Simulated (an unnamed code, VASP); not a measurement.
**CaB6: VASP beside the unnamed code**

```xyz
7
Lattice="3.4883 0.0000 0.0000 0.0000 4.3161 0.0000 0.0000 0.0000 5.7734" Properties=species:S:1:pos:R:3 pbc="T T T"
Ca    1.7441    0.0000    2.8867
B     2.6181    2.1580    4.3550
B     0.8702    2.1580    1.4184
B     2.6181    2.1580    1.4184
B     0.8702    2.1580    4.3550
B     0.0000    2.1580    0.0000
B     0.0000    2.1580    2.8867
```

Alike in both runs: functional PBE; k mesh 10 × 8 × 6; occupations gaussian, width 0.1 eV; no spin polarisation.

The unnamed code relaxed the structure, and its values are those at the end. VASP's run is a single point on that final structure, the one shown.

|  | VASP | unnamed code |
| --- | --- | --- |
| version | VASP 6.6.1 | unnamed code |
| potentials or method | VASP PAW PBE potentials, release 64 (Ca_sv, B) | scalar-relativistic, plane waves, PAW |
| plane-wave cutoff (eV) | 520 | 420 |
| valence electrons in the cell | 28 | 28 |

|  | VASP | unnamed code | unnamed code less VASP |
| --- | --- | --- | --- |
| gap on the k mesh at the Fermi level (eV) | none | none | - |
| pressure (GPa) | 0.1 | 0.0 | -0.10 |

A gap of «none» marks a metal or a gap that the smearing closes.

Cost of the runs:

- unnamed code: 54 s of wall time on 1 thread of an Intel Xeon at 2.3 GHz, started by `dft run input.yaml --threads 1 --pin off --max-ram 2560MiB --backend cpu --events-out ev --progress --plain --runs-dir out`.

Each time is that of a single run on a host shared with other jobs, which can slow it. The unnamed code's time covers its whole relaxation, of 7 steps. The unnamed code was a development build. These times show the scale of the cost.
